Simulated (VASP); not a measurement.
# Nb in VASP: notebook

Runs on Nb. Level: LDA. Tasks: single point.

Program: VASP 6.6.1. These are calculated values, not measurements. Logs are shortened: lines on timing, memory, paths and dates and some standing lists are left out, and cuts for length are marked.

### Step 1. The cell of the first run

Symmetry: I4/mmm, No. 139, tetragonal system. Conventional cell: a = 2.991 Å, b = 2.991 Å, c = 4.103 Å, α = 90.00°, β = 90.00°, γ = 90.00°. Within 3.9 Å of Nb (site symmetry 4/mmm) lie 12 Nb at 2.95 to 2.99 Å.

### Step 2. Single point, LDA (strain +0.000 along x and y, -0.030 along z)

Contents of INCAR:

```
  ALGO = Normal
  EDIFF = 1E-6
  ENCUT = 500
  GGA = CA
  GGA_COMPAT = F
  ISIF = 2
  ISMEAR = 0
  LASPH = T
  LCHARG = F
  LREAL = F
  LWAVE = F
  NBANDS = 12
  NELM = 120
  PREC = Accurate
  SIGMA = 0.15
```

Contents of KPOINTS:

```
k-points
0
Gamma
  20 20 20
```

Contents of POSCAR:

```
Nb
1.0
    0.0000000000      2.1150000000      2.0515500000
    2.1150000000      0.0000000000      2.0515500000
    2.1150000000      2.1150000000      0.0000000000
Nb
1
Direct
    0.0000000000      0.0000000000      0.0000000000
```

Potentials or basis: VASP PAW LDA potentials, release 64 (Nb_sv).

Command:

```bash
$ cat potpaw_LDA.64/Nb_sv/POTCAR > POTCAR
$ mpirun -np 1 vasp_std > vasp.out
```

OUTCAR:

```text
EDIFF = 1E-6
   ENCUT = 500
   GGA = CA
   ISIF = 2
   ISMEAR = 0
   LASPH = T
   LREAL = F
   NELM = 120
   PREC = Accurate

 ion  position               nearest neighbor table
   1  0.000  0.000  0.000-

  LATTYP: Found a body centered tetragonal cell.
 ALAT       =     2.9910616844
 C/A-ratio  =     1.3717871555

  Lattice vectors:

 A1 = (   0.0000000000,  -2.1150000000,  -2.0515500000)
 A2 = (   0.0000000000,   2.1150000000,  -2.0515500000)
 A3 = (   2.1150000000,   0.0000000000,   2.0515500000)

Analysis of symmetry for initial positions (statically):
=====================================================================
 Subroutine PRICEL returns:
 Original cell was already a primitive cell.

 Routine SETGRP: Setting up the symmetry group for a
 body centered tetragonal supercell.

 Subroutine GETGRP returns: Found 16 space group operations
 (whereof 16 operations were pure point group operations)
 out of a pool of 16 trial point group operations.

The static configuration has the point symmetry D_4h.

Analysis of symmetry for dynamics (positions and initial velocities):
=====================================================================
 Subroutine PRICEL returns:
 Original cell was already a primitive cell.

 Routine SETGRP: Setting up the symmetry group for a
 body centered tetragonal supercell.

 Subroutine GETGRP returns: Found 16 space group operations
 (whereof 16 operations were pure point group operations)
 out of a pool of 16 trial point group operations.

The dynamic configuration has the point symmetry D_4h.

 Subroutine INISYM returns: Found 16 space group operations
 (whereof 16 operations are pure point group operations),
 and found     1 'primitive' translations

----------------------------------------------------------------------------------------

                                     Primitive cell

  volume of cell :      18.3541

  direct lattice vectors                    reciprocal lattice vectors
     0.000000000  2.115000000  2.051550000    -0.236406619  0.236406619  0.243718164
     2.115000000  0.000000000  2.051550000     0.236406619 -0.236406619  0.243718164
     2.115000000  2.115000000  0.000000000     0.236406619  0.236406619 -0.243718164

  length of vectors
     2.946537358  2.946537358  2.991061684     0.413732671  0.413732671  0.413732671

  position of ions in fractional coordinates (direct lattice)
     0.000000000  0.000000000  0.000000000

  ion indices of the primitive-cell ions
   primitive index   ion index
                 1           1

----------------------------------------------------------------------------------------

 KPOINTS: k-points

Automatic generation of k-mesh.
 Grid dimensions read from file:
 generate k-points for:   20   20   20

 Generating k-lattice:

  Cartesian coordinates                     Fractional coordinates (reciprocal lattice)
    -0.011820331  0.011820331  0.012185908     0.050000000  0.000000000  0.000000000
     0.011820331 -0.011820331  0.012185908     0.000000000  0.050000000  0.000000000
     0.011820331  0.011820331 -0.012185908     0.000000000  0.000000000  0.050000000

  Length of vectors
     0.020686634  0.020686634  0.020686634

  Shift w.r.t. Gamma in fractional coordinates (k-lattice)
     0.000000000  0.000000000  0.000000000

 Subroutine IBZKPT returns following result:
 ===========================================

 Found    641 irreducible k-points:

 Following reciprocal coordinates:
            Coordinates               Weight
  0.000000  0.000000  0.000000      1.000000
  0.050000  0.000000  0.000000      8.000000
  0.100000  0.000000  0.000000      8.000000
  0.150000  0.000000  0.000000      8.000000
  0.200000  0.000000  0.000000      8.000000
  0.250000  0.000000  0.000000      8.000000
[... 16 lines left out ...]
 -0.400000  0.050000  0.000000      8.000000
 -0.350000  0.050000  0.000000      8.000000
 [... further k-points ...]
   k-points           NKPTS =    641   k-points in BZ     NKDIM =    641   number of bands    NBANDS=     12
   number of dos      NEDOS =    301   number of ions     NIONS =      1
   total plane-waves  NPLWV =  13824
   dimension x,y,z NGX =    24 NGY =   24 NGZ =   24
   dimension x,y,z NGXF=    48 NGYF=   48 NGZF=   48
   ions per type =               1
   NGX,Y,Z   is equivalent  to a cutoff of  13.54, 13.54, 13.34 a.u.
   NGXF,Y,Z  is equivalent  to a cutoff of  27.08, 27.08, 26.68 a.u.
 SYSTEM =  unknown system
   PREC   = accura    normal or accurate (medium, high low for compatibility)
   ISTART =      0    job   : 0-new  1-cont  2-samecut
   ICHARG =      2    charge: 1-file 2-atom 10-const
   ISPIN  =      1    spin polarized calculation?
   LNONCOLLINEAR =      F non collinear calculations
   LSORBIT =      F    spin-orbit coupling
   LASPH  =      T    aspherical Exc in radial PAW
   ENCUT  =  500.0 eV  36.75 Ry    6.06 a.u.   5.37  5.37  5.45*2*pi/ulx,y,z
   NELM   =    120;   NELMIN=  2; NELMDL= -5     # of ELM steps
   EDIFF  = 0.1E-05   stopping-criterion for ELM
   LREAL  =      F    real-space projection
   EDIFFG = 0.1E-04   stopping-criterion for IOM
   NSW    =      0    number of steps for IOM
   IBRION =     -1    ionic relax: 0-MD 1-quasi-New 2-CG
   NFREE  =      0    steps in history (QN), initial steepest desc. (CG)
   ISIF   =      2    stress and relaxation
   ISYM   =      2    0-nonsym 1-usesym 2-fastsym
   POTIM  = 0.5000    time-step for ionic-motion
   TEBEG  =    0.0;   TEEND  =   0.0 temperature during run
   PSTRESS=    0.0 pullay stress
   NELECT =      13.0000    total number of electrons
   NUPDOWN=      -1.0000    fix difference up-down
   EMIN   =  10.00;   EMAX   =-10.00  energy-range for DOS
   EFERMI =   0.00;   METHOD = LEGACY
   ISMEAR =     0;   SIGMA  =   0.15  broadening in eV -4-tet -1-fermi 0-gaus
   EFERMI_NEDOS =   21; number of points for ismear=-14 and -15
   IALGO  =     38    algorithm
   IMIX   =      4    mixing-type and parameters
     AMIX     =   0.40;   BMIX     =  1.00
     AMIX_MAG =   1.60;   BMIX_MAG =  1.00
  volume/ion in A,a.u.               =      18.35       123.86
  Fermi-wavevector in a.u.,A,eV,Ry     =   1.459301  2.757680 28.974431  2.129561
  Thomas-Fermi vector in A             =   2.575885
   LORBIT       =      0    0 simple, 1 ext, 2 COOP (PROOUT), +10 PAW based schemes
   GGA     = CA    functional components
   LHFCALC =     F    Hartree Fock is set to
   AEXX    =    0.0000 exact exchange contribution
   IVDW    =     0    specifies the selected vdW correction
   LEPSILON=     F    determine dielectric tensor
   LRPA    =     F    only Hartree local field effects (RPA)
 non-spin polarized calculation
 Gauss-broadening in eV      SIGMA  =   0.15
  energy-cutoff  :      500.00
  volume of cell :       18.35
 maximum number of plane-waves:       487
 NGX is ok and might be reduce to    24

 number of electron      13.0000001 magnetization

 Free energy of the ion-electron system (eV)
  ---------------------------------------------------
  ext. energy  EPLUGINS =         0.00000000
  ---------------------------------------------------
  free energy    TOTEN  =       -10.89759495 eV

  energy without entropy =      -10.88118454  energy(sigma->0) =      -10.88938974

 E-fermi :  11.0809     XC(G=0): -12.6202

 val. band max:       11.0760879766   @ k =  -0.4000   0.2500   0.0000
 cond. band min:      11.0849593330   @ k =   0.3500   0.0500   0.2500
 fundamental gap:      0.0088713564
 Fermi energy:        11.0808752304

 k-point     1 :       0.0000    0.0000    0.0000
  band No.  band energies     occupation
      1     -43.3692      2.00000
      2     -18.8682      2.00000
      3     -18.8682      2.00000
      4     -18.8680      2.00000
      5       4.8322      2.00000
      6      11.0437      1.27433
      7      11.0437      1.27433
      8      11.3969      0.00289
      9      13.5690      0.00000
     10      14.0370      0.00000
     11      22.9960      0.00000
     12      27.4850      0.00000

 k-point     2 :       0.0500    0.0000    0.0000
  band No.  band energies     occupation
      1     -43.3640      2.00000
      2     -18.9022      2.00000
      3     -18.8731      2.00000
      4     -18.8716      2.00000
      5       4.9287      2.00000
      6      11.0056      1.52210
      7      11.0881      0.94535
      8      11.4038      0.00233
      9      13.5333      0.00000
     10      13.9903      0.00000
     11      23.1921      0.00000
     12      27.2404      0.00000

 k-point     3 :       0.1000    0.0000    0.0000
  band No.  band energies     occupation
      1     -43.3489      2.00000
      2     -19.0004      2.00000
      3     -18.8871      2.00000
      4     -18.8817      2.00000
      5       5.2084      2.00000
      6      10.8525      1.96867
      7      11.2058      0.23878
      8      11.4794      0.00017
      9      13.4525      0.00000
     10      13.8736      0.00000
     11      23.7331      0.00000
     12      26.4761      0.00000

 k-point     4 :       0.1500    0.0000    0.0000
  band No.  band energies     occupation
      1     -43.3251      2.00000
      2     -19.1512      2.00000
      3     -18.9089      2.00000
      4     -18.8975      2.00000
      5       5.6383      2.00000
      6      10.6198      1.99999
      7      11.3424      0.01368
      8      11.6169      0.00000
      9      13.4046      0.00000
     10      13.7568      0.00000
     11      24.3942      0.00000
     12      25.6934      0.00000

 k-point     5 :       0.2000    0.0000    0.0000
  band No.  band energies     occupation
      1     -43.2951      2.00000
      2     -19.3376      2.00000
      3     -18.9362      2.00000
      4     -18.9172      2.00000
      5       6.1552      2.00000
      6      10.4203      2.00000
      7      11.4084      0.00201
      8      11.7218      0.00000
      9      13.5041      0.00000
     10      13.7496      0.00000
     11      24.2180      0.00000
     12      25.8896      0.00000
[... 228 lines left out ...]
      1     -43.1493      2.00000
      2     -20.1539      2.00000
      3     -19.0700      2.00000
      4     -19.0300      2.00000
      5       7.2448      2.00000
      6      10.8398      1.97697
      7      11.0043      1.52953
      8      12.4320      0.00000
      9      15.9402      0.00000
     10      15.9916      0.00000
     11      21.7715      0.00000
     12      22.9809      0.00000

 k-point    22 :      -0.4500    0.0500    0.0000
  band No.  band energies     occupation
      1     -43.1515      2.00000
      2     -20.1413      2.00000
      3     -19.0625      2.00000
      4     -19.0353      2.00000
      5       7.2507      2.00000
      6      10.8411      1.97621
      7      11.0131      1.47726
      8      12.3782      0.00000
      9      15.7932      0.00000
     10      16.0071      0.00000
     11      21.8133      0.00000
     12      23.0835      0.00000

 k-point    23 :      -0.4000    0.0500    0.0000
  band No.  band energies     occupation
      1     -43.1643      2.00000
      2     -20.0715      2.00000
      3     -19.0462      2.00000
      4     -19.0332      2.00000
      5       7.2716      2.00000
      6      10.9090      1.89495
      7      11.0850      0.96891
      8      11.9409      0.00000
      9      15.3457      0.00000
     10      15.8076      0.00000
     11      22.0223      0.00000
     12      23.7888      0.00000

 k-point    24 :      -0.3500    0.0500    0.0000
  band No.  band energies     occupation
      1     -43.1862      2.00000
      2     -19.9502      2.00000
      3     -19.0240      2.00000
      4     -19.0227      2.00000
      5       7.2680      2.00000
      6      11.0366      1.32345
      7      11.1308      0.63760
      8      11.3964      0.00293
      9      14.7557      0.00000
     10      15.4188      0.00000
     11      22.3804      0.00000
     12      24.8818      0.00000

 [... further k-points ...]

------------------------ aborting loop because EDIFF is reached ----------------------------------------

  FORCE on cell =-STRESS in cart. coord.  units (eV):
  Direction    XX          YY          ZZ          XY          YZ          ZX
  --------------------------------------------------------------------------------------
  -------------------------------------------------------------------------------------
  Total       -0.3855032     -0.3855032     -1.3971150      0.0000000     -0.0000000     -0.0000000
  in kB      -33.6516009    -33.6516009   -121.9578848      0.0000000     -0.0000000     -0.0000000
  external PRESSURE =     -63.0870289 kB  Pullay stress =       0.0000000 kB

 VOLUME and BASIS-vectors are now :
 -----------------------------------------------------------------------------
  energy-cutoff  :      500.00
  volume of cell :       18.35
      direct lattice vectors                 reciprocal lattice vectors
     0.000000000  2.115000000  2.051550000    -0.236406619  0.236406619  0.243718164
     2.115000000  0.000000000  2.051550000     0.236406619 -0.236406619  0.243718164
     2.115000000  2.115000000  0.000000000     0.236406619  0.236406619 -0.243718164

 POSITION                                       TOTAL-FORCE (eV/Angst)
 -----------------------------------------------------------------------------------
      0.00000      0.00000      0.00000         0.000000      0.000000      0.000000
 -----------------------------------------------------------------------------------
    total drift:                                0.000000     -0.000000     -0.000000

  FREE ENERGIE OF THE ION-ELECTRON SYSTEM (eV)
  ---------------------------------------------------
  free  energy   TOTEN  =       -10.8975949494 eV

  energy  without entropy=      -10.8811845387  energy(sigma->0) =      -10.88938974
```

Wall time 79 s (1 thread of Intel Xeon 8481C, shared host); peak memory 0.24 GiB.

Results:

| Property | Result |
| --- | --- |
| Free energy | -10.8976 eV |
| Pressure | -6.3 GPa |
| Band gap on the k mesh | zero (an odd number of electrons rules out a gap without spin polarisation) |

Levels at points of the mesh, in eV from the Fermi level:
```tsv
k point	band 4	band 5	band 6	band 7	band 8	band 9
(0.00, 0.00, 0.00)	-29.95	-6.25	-0.04	-0.04	0.32	2.49
(0.50, 0.00, 0.00)	-30.09	-3.92	-0.32	0.07	1.53	4.67
(0.50, 0.50, 0.00)	-30.45	-4.19	-3.48	4.13	4.74	5.40
(0.50, 0.00, 0.50)	-30.35	-4.17	-3.40	3.59	4.74	5.20
```

Caveat: the cell differs from its parent crystal (strain +0.000 along x and y, -0.030 along z); the stress differs along the axes, from -12 to -3 GPa.

### Step 3. Single point, LDA (strain +0.030 along x and y, +0.000 along z)

Contents of INCAR:

```
PREC = Accurate
ENCUT = 500
EDIFF = 1E-6
ISMEAR = 0
SIGMA = 0.15
LREAL = F
LASPH = T
NELM = 120
ALGO = Normal
ISIF = 2
LWAVE = F
LCHARG = T
GGA = CA
LELF = T
LVHAR = T
NBANDS = 12
GGA_COMPAT = F
```

Contents of KPOINTS:

```
regular mesh
0
Gamma
  20 20 20
```

Contents of POSCAR:

```
Nb
1.0
    0.0000000000      2.1784500000      2.1150000000
    2.1784500000      0.0000000000      2.1150000000
    2.1784500000      2.1784500000      0.0000000000
Nb
1
Direct
    0.0000000000      0.0000000000      0.0000000000
```

Potentials or basis: VASP PAW LDA potentials, release 64 (Nb_sv).

Command:

```bash
$ cat potpaw_LDA.64/Nb_sv/POTCAR > POTCAR
$ mpirun -np 1 vasp_std > vasp.out
```

Run time: 2.3 min. Hardware: 1 thread of Intel Xeon 8481C, shared host; peak memory 0.25 GiB.

The run converged. Its results:

* Free energy: -10.7617 eV
* Pressure: -18.4 GPa
* Band gap on the k mesh: zero (an odd number of electrons rules out a gap without spin polarisation)

Stress tensor (GPa, compression positive):
```
-16.18   0.00   0.00
  0.00 -16.18   0.00
  0.00   0.00 -22.71
```

Levels at points of the mesh, in eV from the Fermi level:
```
           k point  band 4  band 5  band 6  band 7  band 8  band 9
(0.00, 0.00, 0.00)  -30.21   -6.02    0.03    0.03    0.34    2.26
(0.50, 0.00, 0.00)  -30.32   -3.58   -0.22    0.13    1.23    4.17
(0.50, 0.50, 0.00)  -30.59   -3.70   -3.04    3.60    4.22    4.80
(0.50, 0.00, 0.50)  -30.51   -3.70   -2.98    3.11    4.22    4.63
```

Caveat: the cell differs from its parent crystal (strain +0.030 along x and y, +0.000 along z); the stress differs along the axes, from -23 to -16 GPa.

[end of part 1 of 2]
